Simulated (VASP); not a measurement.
# Sc2Ta (P4/nmm) in VASP: single point with PBE

Aim: the single point of Sc2Ta with PBE.

Everything below comes from runs of VASP 6.6.1. Logs are shortened: lines on timing, memory, paths and dates and some standing lists are left out, and cuts for length are marked.

### 1 The cell of the first run

Symmetry: P4/nmm, No. 129, tetragonal system. The conventional cell has a = 3.425 Å, b = 3.425 Å, c = 11.594 Å, α = 90.00°, β = 90.00°, γ = 90.00°. Within 4.4 Å of Sc (site symmetry 4mm) lie 13 Sc at 3.19 to 4.36 Å and 1 Ta at 4.10 Å. Within 4.0 Å of Sc (site symmetry 4mm) lie 5 Ta at 3.03 to 3.14 Å and 8 Sc at 3.33 to 3.42 Å. Ta (site symmetry 4mm) has 8 Ta at 2.76 to 3.42 Å and 5 Sc at 3.03 to 3.14 Å within 3.6 Å.

### 2 Single point, PBE

INCAR

```
  PREC = Accurate
  ENCUT = 500
  EDIFF = 1E-6
  ISMEAR = 0
  SIGMA = 0.2
  LREAL = F
  LASPH = T
  NELM = 120
  ALGO = Normal
  ISIF = 2
  LWAVE = F
  LCHARG = F
  GGA = PE
  NBANDS = 42
  GGA_COMPAT = F
```

KPOINTS

```
Automatic mesh
0
Gamma
  5 5 2
```

POSCAR

```
Sc2Ta
1.0
    3.4246744268      0.0000000000      0.0000000000
    0.0000000000      3.4246744268      0.0000000000
    0.0000000000      0.0000000000     11.5936714001
Sc Ta
4 2
Direct
    0.0000000000      0.5000000000      0.5895432188
    0.5000000000      0.0000000000      0.4104567812
    0.0000000000      0.5000000000      0.2135692838
    0.5000000000      0.0000000000      0.7864307162
    0.0000000000      0.5000000000      0.9428469678
    0.5000000000      0.0000000000      0.0571530322
```

Potentials or basis: VASP PAW PBE potentials, release 64 (Sc_sv, Ta_pv).

Started as:

```console
cat potpaw_PBE.64/Sc_sv/POTCAR potpaw_PBE.64/Ta_pv/POTCAR > POTCAR
mpirun -np 1 vasp_std > vasp.out
```

OUTCAR:

```text
PREC = Accurate
   ENCUT = 500
   EDIFF = 1E-6
   ISMEAR = 0
   LREAL = F
   LASPH = T
   NELM = 120
   ISIF = 2
   GGA = PE

 ion  position               nearest neighbor table
   1  0.000  0.500  0.590-   2 3.19   2 3.19   2 3.19   2 3.19   4 3.33   4 3.33   4 3.33   4 3.33

   2  0.500  0.000  0.410-   1 3.19   1 3.19   1 3.19   1 3.19   3 3.33   3 3.33   3 3.33   3 3.33

   3  0.000  0.500  0.214-   6 3.03   6 3.03   6 3.03   6 3.03   5 3.14   2 3.33   2 3.33   2 3.33
                             2 3.33
   4  0.500  0.000  0.786-   5 3.03   5 3.03   5 3.03   5 3.03   6 3.14   1 3.33   1 3.33   1 3.33
                             1 3.33
   5  0.000  0.500  0.943-   6 2.76   6 2.76   6 2.76   6 2.76   4 3.03   4 3.03   4 3.03   4 3.03
                             3 3.14
   6  0.500  0.000  0.057-   5 2.76   5 2.76   5 2.76   5 2.76   3 3.03   3 3.03   3 3.03   3 3.03
                             4 3.14

  LATTYP: Found a simple tetragonal cell.
 ALAT       =     3.4246744268
 C/A-ratio  =     3.3853353502

  Lattice vectors:

 A1 = (   3.4246744268,   0.0000000000,   0.0000000000)
 A2 = (   0.0000000000,   3.4246744268,   0.0000000000)
 A3 = (   0.0000000000,   0.0000000000,  11.5936714001)

Analysis of symmetry for initial positions (statically):
=====================================================================
 Subroutine PRICEL returns:
 Original cell was already a primitive cell.

 Routine SETGRP: Setting up the symmetry group for a
 simple tetragonal supercell.

 Subroutine GETGRP returns: Found 16 space group operations
 (whereof  8 operations were pure point group operations)
 out of a pool of 16 trial point group operations.

The static configuration has the point symmetry D_2d.
 The point group associated with its full space group is D_4h.

Analysis of symmetry for dynamics (positions and initial velocities):
=====================================================================
 Subroutine PRICEL returns:
 Original cell was already a primitive cell.

 Routine SETGRP: Setting up the symmetry group for a
 simple tetragonal supercell.

 Subroutine GETGRP returns: Found 16 space group operations
 (whereof  8 operations were pure point group operations)
 out of a pool of 16 trial point group operations.

The dynamic configuration has the point symmetry D_2d.
 The point group associated with its full space group is D_4h.

 Subroutine INISYM returns: Found 16 space group operations
 (whereof  8 operations are pure point group operations),
 and found     1 'primitive' translations

----------------------------------------------------------------------------------------

                                     Primitive cell

  volume of cell :     135.9752

  direct lattice vectors                    reciprocal lattice vectors
     3.424674427  0.000000000  0.000000000     0.291998560  0.000000000  0.000000000
     0.000000000  3.424674427  0.000000000     0.000000000  0.291998560  0.000000000
     0.000000000  0.000000000 11.593671400     0.000000000  0.000000000  0.086253954

  length of vectors
     3.424674427  3.424674427 11.593671400     0.291998560  0.291998560  0.086253954

  position of ions in fractional coordinates (direct lattice)
     0.000000000  0.500000000  0.589543219
     0.500000000  0.000000000  0.410456781
     0.000000000  0.500000000  0.213569284
     0.500000000  0.000000000  0.786430716
     0.000000000  0.500000000  0.942846968
     0.500000000  0.000000000  0.057153032

  ion indices of the primitive-cell ions
   primitive index   ion index
                 1           1
                 2           2
                 3           3
                 4           4
                 5           5
                 6           6

----------------------------------------------------------------------------------------

 KPOINTS: Automatic mesh

Automatic generation of k-mesh.
 Grid dimensions read from file:
 generate k-points for:    5    5    2

 Generating k-lattice:

  Cartesian coordinates                     Fractional coordinates (reciprocal lattice)
     0.058399712  0.000000000  0.000000000     0.200000000  0.000000000  0.000000000
     0.000000000  0.058399712  0.000000000     0.000000000  0.200000000  0.000000000
     0.000000000  0.000000000  0.043126977     0.000000000  0.000000000  0.500000000

  Length of vectors
     0.058399712  0.058399712  0.043126977

  Shift w.r.t. Gamma in fractional coordinates (k-lattice)
     0.000000000  0.000000000  0.000000000

 Subroutine IBZKPT returns following result:
 ===========================================

 Found     12 irreducible k-points:

 Following reciprocal coordinates:
            Coordinates               Weight
  0.000000  0.000000  0.000000      1.000000
  0.200000  0.000000  0.000000      4.000000
  0.400000  0.000000  0.000000      4.000000
  0.200000  0.200000  0.000000      4.000000
  0.400000  0.200000  0.000000      8.000000
  0.400000  0.400000  0.000000      4.000000
  0.000000  0.000000  0.500000      1.000000
  0.200000  0.000000  0.500000      4.000000
  0.400000  0.000000  0.500000      4.000000
  0.200000  0.200000  0.500000      4.000000
  0.400000  0.200000  0.500000      8.000000
  0.400000  0.400000  0.500000      4.000000
   k-points           NKPTS =     12   k-points in BZ     NKDIM =     12   number of bands    NBANDS=     42
   number of dos      NEDOS =    301   number of ions     NIONS =      6
   total plane-waves  NPLWV =  70560
   dimension x,y,z NGX =    28 NGY =   28 NGZ =   90
   dimension x,y,z NGXF=    56 NGYF=   56 NGZF=  180
   ions per type =               4   2
   NGX,Y,Z   is equivalent  to a cutoff of  13.59, 13.59, 12.91 a.u.
   NGXF,Y,Z  is equivalent  to a cutoff of  27.18, 27.18, 25.81 a.u.
 SYSTEM =  unknown system
   PREC   = accura    normal or accurate (medium, high low for compatibility)
   ISTART =      0    job   : 0-new  1-cont  2-samecut
   ICHARG =      2    charge: 1-file 2-atom 10-const
   ISPIN  =      1    spin polarized calculation?
   LNONCOLLINEAR =      F non collinear calculations
   LSORBIT =      F    spin-orbit coupling
   LASPH  =      T    aspherical Exc in radial PAW
   ENCUT  =  500.0 eV  36.75 Ry    6.06 a.u.   6.24  6.24 21.14*2*pi/ulx,y,z
   NELM   =    120;   NELMIN=  2; NELMDL= -5     # of ELM steps
   EDIFF  = 0.1E-05   stopping-criterion for ELM
   LREAL  =      F    real-space projection
[... 7 lines left out ...]
   TEBEG  =    0.0;   TEEND  =   0.0 temperature during run
   PSTRESS=    0.0 pullay stress
   NELECT =      66.0000    total number of electrons
   NUPDOWN=      -1.0000    fix difference up-down
   EMIN   =  10.00;   EMAX   =-10.00  energy-range for DOS
   EFERMI =   0.00;   METHOD = LEGACY
   ISMEAR =     0;   SIGMA  =   0.20  broadening in eV -4-tet -1-fermi 0-gaus
   EFERMI_NEDOS =   21; number of points for ismear=-14 and -15
   IALGO  =     38    algorithm
   IMIX   =      4    mixing-type and parameters
     AMIX     =   0.40;   BMIX     =  1.00
     AMIX_MAG =   1.60;   BMIX_MAG =  1.00
  volume/ion in A,a.u.               =      22.66       152.93
  Fermi-wavevector in a.u.,A,eV,Ry     =   1.286578  2.431281 22.521509  1.655284
  Thomas-Fermi vector in A             =   2.418644
   LORBIT       =      0    0 simple, 1 ext, 2 COOP (PROOUT), +10 PAW based schemes
   GGA     = PE    functional components
   LHFCALC =     F    Hartree Fock is set to
   AEXX    =    0.0000 exact exchange contribution
   IVDW    =     0    specifies the selected vdW correction
   LEPSILON=     F    determine dielectric tensor
   LRPA    =     F    only Hartree local field effects (RPA)
 non-spin polarized calculation
 Gauss-broadening in eV      SIGMA  =   0.20
  energy-cutoff  :      500.00
  volume of cell :      135.98
 maximum number of plane-waves:      3482
 NGX is ok and might be reduce to    28

 number of electron      65.9999995 magnetization

 Free energy of the ion-electron system (eV)
  ---------------------------------------------------
  ext. energy  EPLUGINS =         0.00000000
  ---------------------------------------------------
  free energy    TOTEN  =       -48.09551346 eV

  energy without entropy =      -47.90150012  energy(sigma->0) =      -47.99850679

 E-fermi :   4.1656     XC(G=0): -10.5646

 val. band max:        4.1449637894   @ k =   0.4000   0.4000   0.5000
 cond. band min:       4.1909102737   @ k =   0.4000   0.4000   0.0000
 fundamental gap:      0.0459464843
 Fermi energy:         4.1655904430

 k-point     1 :       0.0000    0.0000    0.0000
  band No.  band energies     occupation
      1     -45.3317      2.00000
      2     -45.2804      2.00000
      3     -45.0969      2.00000
      4     -45.0969      2.00000
      5     -29.8948      2.00000
      6     -29.8948      2.00000
[... 34 lines left out ...]
     41       6.0337      0.00000
     42       6.4431      0.00000

 k-point     2 :       0.2000    0.0000    0.0000
  band No.  band energies     occupation
      1     -45.3227      2.00000
      2     -45.2811      2.00000
      3     -45.0934      2.00000
      4     -45.0934      2.00000
      5     -29.9892      2.00000
      6     -29.9111      2.00000
[... 34 lines left out ...]
     41       6.0805      0.00000
     42       6.1476      0.00000

 k-point     3 :       0.4000    0.0000    0.0000
  band No.  band energies     occupation
      1     -45.3031      2.00000
      2     -45.2872      2.00000
      3     -45.0878      2.00000
      4     -45.0877      2.00000
      5     -30.0690      2.00000
      6     -30.0178      2.00000
[... 357 lines left out ...]
      4     -45.0839      2.00000
      5     -30.0701      2.00000
      6     -30.0411      2.00000
[... 34 lines left out ...]
     41       6.2820      0.00000
     42       6.3164      0.00000

 k-point    12 :       0.4000    0.4000    0.5000
  band No.  band energies     occupation
      1     -45.2878      2.00000
      2     -45.2829      2.00000
      3     -45.0777      2.00000
      4     -45.0777      2.00000
      5     -30.1223      2.00000
      6     -30.1122      2.00000
[... 34 lines left out ...]
     41       6.8455      0.00000
     42       7.0077      0.00000

------------------------ aborting loop because EDIFF is reached ----------------------------------------

  FORCE on cell =-STRESS in cart. coord.  units (eV):
  Direction    XX          YY          ZZ          XY          YZ          ZX
  --------------------------------------------------------------------------------------
  -------------------------------------------------------------------------------------
  Total        0.1408476      0.1408476      0.2041976      0.0000000      0.0000000      0.0000000
  in kB        1.6595892      1.6595892      2.4060339      0.0000000      0.0000000      0.0000000
  external PRESSURE =       1.9084041 kB  Pullay stress =       0.0000000 kB

 VOLUME and BASIS-vectors are now :
 -----------------------------------------------------------------------------
  energy-cutoff  :      500.00
  volume of cell :      135.98
      direct lattice vectors                 reciprocal lattice vectors
     3.424674427  0.000000000  0.000000000     0.291998560  0.000000000  0.000000000
     0.000000000  3.424674427  0.000000000     0.000000000  0.291998560  0.000000000
     0.000000000  0.000000000 11.593671400     0.000000000  0.000000000  0.086253954

 POSITION                                       TOTAL-FORCE (eV/Angst)
 -----------------------------------------------------------------------------------
      0.00000      1.71234      6.83497         0.000000      0.000000     -0.008977
      1.71234      0.00000      4.75870        -0.000000     -0.000000      0.008977
      0.00000      1.71234      2.47605         0.000000      0.000000      0.008349
      1.71234      0.00000      9.11762         0.000000     -0.000000     -0.008349
      0.00000      1.71234     10.93106         0.000000     -0.000000      0.021120
      1.71234      0.00000      0.66261        -0.000000     -0.000000     -0.021120
 -----------------------------------------------------------------------------------
    total drift:                                0.000000      0.000000      0.000000

  FREE ENERGIE OF THE ION-ELECTRON SYSTEM (eV)
  ---------------------------------------------------
  free  energy   TOTEN  =       -48.0955134566 eV

  energy  without entropy=      -47.9015001212  energy(sigma->0) =      -47.99850679
```

It took 2.9 min on 1 thread of Intel Xeon 8481C, shared host; peak memory 0.27 GiB.

Results:

```
Free energy            : -48.0955 eV
Pressure               : 0.2 GPa
Largest force          : 0.021 eV/Å
Band gap on the k mesh : zero (bands 33 and 34 overlap by 1.23 eV)
```

Forces on the atoms (eV/Å):
```
Sc   0.000  0.000 -0.009
Sc   0.000  0.000  0.009
Sc   0.000  0.000  0.008
Sc   0.000  0.000 -0.008
Ta   0.000  0.000  0.021
Ta   0.000  0.000 -0.021
```

Levels at points of the mesh, in eV from the Fermi level:
```
           k point  band 28  band 29  band 30  band 31  band 32  band 33  band 34  band 35  band 36  band 37
(0.00, 0.00, 0.00)    -1.92    -1.64    -0.41    -0.38     0.33     1.05     1.05     1.07     1.07     1.14
(0.00, 0.00, 0.50)    -2.40    -1.39    -0.66     0.18     0.33     0.48     1.05     1.05     1.05     1.05
```

Caveat: the k points lie up to 0.37 Å⁻¹ apart, too coarse for converged energies and pressures of a metal; spin-orbit coupling is left out, which moves the levels of the heavy elements.

The gap in the log of VASP goes by the Fermi energy; the results here count the filled bands.